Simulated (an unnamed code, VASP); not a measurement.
# Two plane-wave programs on S

INCAR

```
PREC     = Accurate       # precision mode
ENCUT    = 520            # plane-wave cutoff, eV
EDIFF    = 1E-7           # SCF threshold, eV
ISMEAR   = 0              # smearing method
SIGMA    = 0.1            # smearing width, eV
LREAL    = F              # projectors in reciprocal space
LASPH    = T              # aspherical terms in the spheres
NELM     = 60             # most SCF steps
ALGO     = Fast           # electronic algorithm
ISIF     = 2              # what is computed and relaxed
LWAVE    = F              # write WAVECAR
LCHARG   = T              # write CHGCAR
GGA      = PS             # functional
LELF     = T              # ELF
LVHAR    = T            
NBANDS   = 20             # bands
```

File KPOINTS:

```
regular mesh
0
Gamma
  8 8 14
```

File POSCAR:

```
S
1.0
    5.7128034792      0.0000000000      0.0000000000
    0.0000000000      5.7128034792      0.0000000000
    0.0000000000      0.0000000000      3.2331326295
S
4
Direct
    0.8958447101      0.8958447101      0.5000000000
    0.1041552899      0.1041552899      0.5000000000
    0.3958447101      0.6041552899      0.0000000000
    0.6041552899      0.3958447101      0.0000000000
```

Input for the unnamed code:

```yaml
crystal:
  lattice:
    - [5.7128034792, 0.0, 0.0]
    - [0.0, 5.7128034792, 0.0]
    - [0.0, 0.0, 3.2331326295]
  atoms:
    - { symbol: S, position: [0.8958447101, 0.8958447101, 0.5] }
    - { symbol: S, position: [0.1041552899, 0.1041552899, 0.5] }
    - { symbol: S, position: [0.3958447101, 0.6041552899, 0.0] }
    - { symbol: S, position: [0.6041552899, 0.3958447101, 0.0] }
basis:
  ecutwfc: 420
kpoints:
  mp_grid: { grid: [8, 8, 14] }
hamiltonian:
  xc: pbesol
scf:
  occupations: { method: gaussian, width: 0.1 }
output:
  forces: true
  stress: true
  eigenvalues: true
```

Alike in both runs: task single point; functional PBEsol; k mesh 8 × 8 × 14; occupations gaussian, width 0.1 eV; no spin polarisation.

|  | VASP | unnamed code |
| --- | --- | --- |
| version | VASP 6.6.1 | unnamed code |
| potentials or method | VASP PAW PBE potentials, release 64 (S) | scalar-relativistic, plane waves, PAW |
| plane-wave cutoff (eV) | 520 | 420 |
| valence electrons in the cell | 24 | 24 |

|  | VASP | unnamed code | unnamed code less VASP |
| --- | --- | --- | --- |
| gap on the k mesh at the Fermi level (eV) | none | none | - |
| pressure (GPa) | 14.2 | 15.4 | +1.12 |
| traceless stress, the component that is largest in VASP (GPa) | -21.73 | -22.79 | -1.065 |
| rms of the force components (eV/Å) | 6.127 | 6.492 | +0.3650 |

VASP's potentials were made for PBE, not for PBEsol. Atom by atom the forces differ by 0.365 eV/Å (rms over components). A gap of «none» marks a metal or a gap that the smearing closes.

Run times:

|  | unnamed code | VASP |
| --- | --- | --- |
| wall time | 7.3 s | not given |
| run on | 1 thread | 1 core |
| processor | not recorded | virtual AMD Turin |
| launch command | `dft run input.yaml --threads 1 --pin off --max-ram 1331MiB --backend cpu --events-out ev --progress --plain --runs-dir out` | `mpirun -np 1 vasp_std > vasp.out` |

Each time is that of a single run on a shared host, so it is rough. A run may also have computed things that aren't shown. The unnamed code was a development build.
